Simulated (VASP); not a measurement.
# KMgF3 (P1) in VASP: relaxation of cell and atoms with PBE

Aim: the relaxation of cell and atoms of KMgF3 with PBE.

Everything below comes from runs of VASP 6.6.1. Logs are shortened: lines on timing, memory, paths and dates and some standing lists are left out, and cuts for length are marked.

## 1. The cell of the first run

The typed cell holds 5 atoms: a = 4.997 Å, b = 3.217 Å, c = 5.208 Å, α = 98.81°, β = 116.27°, γ = 69.46°.

The cell was generated, and may not be a known phase.

## 2. Relaxation of cell and atoms, PBE

INCAR reads:

```
ALGO = Normal
EDIFF = 1E-7
EDIFFG = -0.04
ENCUT = 600
GGA = PE
IBRION = 2
ISIF = 3
ISMEAR = 0
LASPH = T
LCHARG = F
LREAL = F
LWAVE = F
NELM = 60
NSW = 90
PREC = Accurate
SIGMA = 0.1
```

KPOINTS reads:

```
k-points
0
Gamma
  4 6 4
```

POSCAR reads:

```
KMgF3
1.0
    4.9972569281      0.0000000000      0.0000000000
    1.1285969171      3.0124233125      0.0000000000
   -2.3045631973      0.0113258290      4.6698625521
K Mg F
1 1 3
Direct
    0.2449642917      0.8565025638      0.2470997817
    0.8686633282      0.5518881007      0.4080274225
    0.5306596958      0.1566385488      0.6812069323
    0.9890008457      0.3748127769      0.6936450090
    0.3866456996      0.3534049509      0.4179561887
```

Potentials or basis: VASP PAW PBE potentials, release 64 (K_sv, Mg, F).

Run with:

```bash
cat potpaw_PBE.64/K_sv/POTCAR potpaw_PBE.64/Mg/POTCAR potpaw_PBE.64/F/POTCAR > POTCAR
mpirun -np 1 vasp_std > vasp.out
```

OUTCAR:

```text
EDIFF = 1E-7
   EDIFFG = -0.04
   ENCUT = 600
   GGA = PE
   IBRION = 2
   ISIF = 3
   ISMEAR = 0
   LASPH = T
   LREAL = F
   NELM = 60
   NSW = 90
   PREC = Accurate

 ion  position               nearest neighbor table
   1  0.245  0.857  0.247-   5 1.73   5 1.91   3 2.35   2 2.67   2 2.68   2 2.85
   2  0.869  0.552  0.408-   4 1.46   5 2.42   1 2.67   1 2.68   5 2.72   3 2.76   1 2.85
   3  0.531  0.157  0.681-   5 1.37   1 2.35   2 2.76
   4  0.989  0.375  0.694-   2 1.46
   5  0.387  0.353  0.418-   3 1.37   1 1.73   1 1.91   2 2.42   2 2.72

  LATTYP: Found a triclinic cell.
 ALAT       =     5.6862616734
 B/A-ratio  =     2.6547497146
 C/A-ratio  =     0.9480005502
 COS(alpha) =     0.0120730523
 COS(beta)  =     0.6092652064
 COS(gamma) =     0.7855728871

  Lattice vectors:

 A1 = (   1.1759662802,  -3.0237491415,  -4.6698625521)
 A2 = (   7.7846893851, -12.0610190790,  -4.6698625521)
 A3 = (  -2.6926937308,  -0.0113258290,  -4.6698625521)

Analysis of symmetry for initial positions (statically):
=====================================================================
 Subroutine PRICEL returns:
 Original cell was already a primitive cell.

 Routine SETGRP: Setting up the symmetry group for a
 triclinic supercell.

 Subroutine GETGRP returns: Found  1 space group operations
 (whereof  1 operations were pure point group operations)
 out of a pool of  2 trial point group operations.

The static configuration has the point symmetry C_1 .

Analysis of symmetry for dynamics (positions and initial velocities):
=====================================================================
 Subroutine PRICEL returns:
 Original cell was already a primitive cell.

 Routine SETGRP: Setting up the symmetry group for a
 triclinic supercell.

 Subroutine GETGRP returns: Found  1 space group operations
 (whereof  1 operations were pure point group operations)
 out of a pool of  2 trial point group operations.

The dynamic configuration has the point symmetry C_1 .

 Subroutine INISYM returns: Found  1 space group operations
 (whereof  1 operations are pure point group operations),
 and found     1 'primitive' translations

----------------------------------------------------------------------------------------

                                     Primitive cell

  volume of cell :      70.2994

  direct lattice vectors                    reciprocal lattice vectors
     4.997256928  0.000000000  0.000000000     0.200109783 -0.074970634  0.098935406
     1.128596917  3.012423313  0.000000000     0.000000000  0.331958658 -0.000805100
    -2.304563197  0.011325829  4.669862552     0.000000000  0.000000000  0.214139065
[... 74 lines left out ...]
   total plane-waves  NPLWV =  47040
   dimension x,y,z NGX =    40 NGY =   28 NGZ =   42
   dimension x,y,z NGXF=    80 NGYF=   56 NGZF=   84
   ions per type =               1   1   3
   NGX,Y,Z   is equivalent  to a cutoff of  13.31, 14.47, 13.41 a.u.
   NGXF,Y,Z  is equivalent  to a cutoff of  26.61, 28.94, 26.82 a.u.
 SYSTEM =  unknown system
   PREC   = accura    normal or accurate (medium, high low for compatibility)
   ISTART =      0    job   : 0-new  1-cont  2-samecut
   ICHARG =      2    charge: 1-file 2-atom 10-const
   ISPIN  =      1    spin polarized calculation?
   LNONCOLLINEAR =      F non collinear calculations
   LSORBIT =      F    spin-orbit coupling
   LASPH  =      T    aspherical Exc in radial PAW
   ENCUT  =  600.0 eV  44.10 Ry    6.64 a.u.   9.98  6.42 10.40*2*pi/ulx,y,z
   NELM   =     60;   NELMIN=  2; NELMDL= -5     # of ELM steps
   EDIFF  = 0.1E-06   stopping-criterion for ELM
   LREAL  =      F    real-space projection
   EDIFFG = -.4E-01   stopping-criterion for IOM
   NSW    =     90    number of steps for IOM
   IBRION =      2    ionic relax: 0-MD 1-quasi-New 2-CG
   NFREE  =      1    steps in history (QN), initial steepest desc. (CG)
   ISIF   =      3    stress and relaxation
   ISYM   =      2    0-nonsym 1-usesym 2-fastsym
   POTIM  = 0.5000    time-step for ionic-motion
   TEBEG  =    0.0;   TEEND  =   0.0 temperature during run
   PSTRESS=    0.0 pullay stress
   NELECT =      32.0000    total number of electrons
   NUPDOWN=      -1.0000    fix difference up-down
   EMIN   =  10.00;   EMAX   =-10.00  energy-range for DOS
   EFERMI =   0.00;   METHOD = LEGACY
   ISMEAR =     0;   SIGMA  =   0.10  broadening in eV -4-tet -1-fermi 0-gaus
   EFERMI_NEDOS =   21; number of points for ismear=-14 and -15
   IALGO  =     38    algorithm
   IMIX   =      4    mixing-type and parameters
     AMIX     =   0.40;   BMIX     =  1.00
     AMIX_MAG =   1.60;   BMIX_MAG =  1.00
  volume/ion in A,a.u.               =      14.06        94.88
  Fermi-wavevector in a.u.,A,eV,Ry     =   1.259334  2.379796 21.577777  1.585922
  Thomas-Fermi vector in A             =   2.392899
   LORBIT       =      0    0 simple, 1 ext, 2 COOP (PROOUT), +10 PAW based schemes
   GGA     = PE    functional components
   LHFCALC =     F    Hartree Fock is set to
   AEXX    =    0.0000 exact exchange contribution
   IVDW    =     0    specifies the selected vdW correction
   LEPSILON=     F    determine dielectric tensor
   LRPA    =     F    only Hartree local field effects (RPA)
 conjugate gradient relaxation of ions
 non-spin polarized calculation
 Gauss-broadening in eV      SIGMA  =   0.10
  energy-cutoff  :      600.00
  volume of cell :       70.30
 maximum number of plane-waves:      2370
   NGX = 19   NGY = 13   NGZ = 21

--------------------------------------- Ionic step        1  -------------------------------------------

 number of electron      32.0000004 magnetization

 Free energy of the ion-electron system (eV)
  ---------------------------------------------------
  ext. energy  EPLUGINS =         0.00000000
  ---------------------------------------------------
  free energy    TOTEN  =        -4.06884088 eV

  energy without entropy =       -4.04558608  energy(sigma->0) =       -4.05721348

 E-fermi :   2.8254     XC(G=0):  -9.1248

 val. band max:        2.8227984305   @ k =   0.2500   0.5000   0.5000
 cond. band min:       2.8255185891   @ k =   0.0000   0.1667   0.2500
 fundamental gap:      0.0027201586
 Fermi energy:         2.8254043009
[... 1224 lines left out ...]
     19      10.2069      0.00000
     20      11.4603      0.00000

 [... further k-points ...]

[... ionic steps 4 to 50 ...]

--------------------------------------- Ionic step       51  -------------------------------------------

 number of electron      32.0000010 magnetization

------------------------ aborting loop because EDIFF is reached ----------------------------------------
[... 73 lines left out ...]
--------------------------------------- Ionic step       53  -------------------------------------------

 number of electron      32.0000009 magnetization

 Free energy of the ion-electron system (eV)
  ---------------------------------------------------
  ext. energy  EPLUGINS =         0.00000000
  ---------------------------------------------------
  free energy    TOTEN  =       -23.97146122 eV

  energy without entropy =      -23.97146122  energy(sigma->0) =      -23.97146122

 E-fermi :  -1.0019     XC(G=0):  -9.6841

 val. band max:       -1.4823818840   @ k =   0.0000   0.5000   0.5000
 cond. band min:       5.6758197056   @ k =   0.0000   0.0000   0.0000
 fundamental gap:      7.1582015896
 Fermi energy:        -1.0019160612
[... 584 lines left out ...]
  FREE ENERGIE OF THE ION-ELECTRON SYSTEM (eV)
  ---------------------------------------------------
  free  energy   TOTEN  =       -23.9714612217 eV

  energy  without entropy=      -23.9714612217  energy(sigma->0) =      -23.97146122

 reached required accuracy - stopping structural energy minimisation
```

Run time: 71 min. Hardware: 1 thread of Intel Xeon Platinum 8259CL at 2.50GHz (Skylake/Cascade Lake), shared host; peak memory 0.3 GiB.

Results:

- Free energy: -23.9715 eV
- Relaxed volume: 12.65 Å³/atom
- Relaxed cell: a = 5.353 Å, b = 3.819 Å, c = 4.099 Å, α = 93.18°, β = 93.80°, γ = 49.14°
- Space group after relaxing (to 0.1 Å): C2/m (No. 12)
- Energy gained by relaxing: 3980.5 meV/atom
- Ionic steps: 53
- Pressure after relaxing: -0.1 GPa
- Largest force after relaxing: 0.037 eV/Å
- Band gap on the k mesh: 7.16 eV (least direct gap 7.33 eV)

Forces in eV/Å, atoms in the order of the input:
```
K   -0.008  0.013  0.024
Mg  -0.004  0.007  0.017
F    0.007 -0.010 -0.035
F    0.003 -0.007 -0.012
F    0.002 -0.002  0.006
```

Step by step:
| step | energy change (eV) | largest force (eV/Å) | pressure (GPa) | volume (Å³) |
| --- | --- | --- | --- | --- |
| 1 | 0.0000 | 18.6609 | 72.86 | 70.30 |
| 3 | -9.4531 | 3.6931 | -2.93 | 100.67 |
| 5 | -9.5827 | 4.3534 | 1.51 | 91.52 |
| 7 | -12.4166 | 2.4294 | -9.91 | 98.13 |
| 9 | -14.2415 | 1.9338 | 1.50 | 76.93 |
| 11 | -15.0216 | 1.7915 | 1.00 | 74.33 |
| 13 | -15.7849 | 2.7021 | 7.77 | 67.22 |
| 15 | -16.5936 | 2.1756 | 2.47 | 68.02 |
| 17 | -16.9310 | 1.5027 | 0.67 | 69.11 |
| 19 | -17.5093 | 1.5461 | -1.50 | 73.25 |
| 21 | -18.0340 | 1.1271 | 6.07 | 71.61 |
| 23 | -18.3002 | 1.0685 | 0.54 | 78.75 |
| 25 | -18.5026 | 0.8418 | -3.32 | 85.86 |
| 27 | -18.6360 | 0.9166 | -1.52 | 85.07 |
| 29 | -18.7669 | 1.0759 | 0.10 | 81.66 |
| 31 | -18.9464 | 0.6396 | -0.88 | 77.70 |
| 33 | -19.3551 | 0.9026 | -2.41 | 70.90 |
| 35 | -19.3385 | 1.0206 | -1.86 | 69.88 |
| 37 | -19.3692 | 1.1764 | -1.76 | 68.18 |
| 39 | -19.5288 | 1.3915 | 1.98 | 62.69 |
| 41 | -19.6854 | 0.9708 | 1.15 | 63.16 |
| 43 | -19.8469 | 0.4284 | -0.49 | 63.81 |
| 45 | -19.8799 | 0.2117 | -0.31 | 63.78 |
| 47 | -19.8889 | 0.1543 | 0.12 | 63.42 |
| 49 | -19.8984 | 0.1204 | 0.11 | 63.10 |
| 51 | -19.9014 | 0.0677 | 0.13 | 63.08 |
| 53 | -19.9026 | 0.0369 | -0.07 | 63.23 |

Final structure:
```
K Mg F
1.0
     5.02654    1.24481    1.35422
     1.69672    3.39013    0.46061
    -1.30308   -0.13173    3.88440
K Mg F
1 1 3
Cartesian
  1.7026 3.1522 4.6415
  4.8607 3.8474 3.3840
  4.2086 3.7876 5.3339
  4.0056 2.1546 3.1665
  1.4972 1.5278 2.4738
```

Caveat: a cell axis changed by over 15 % at a fixed basis, so the end point is rough.
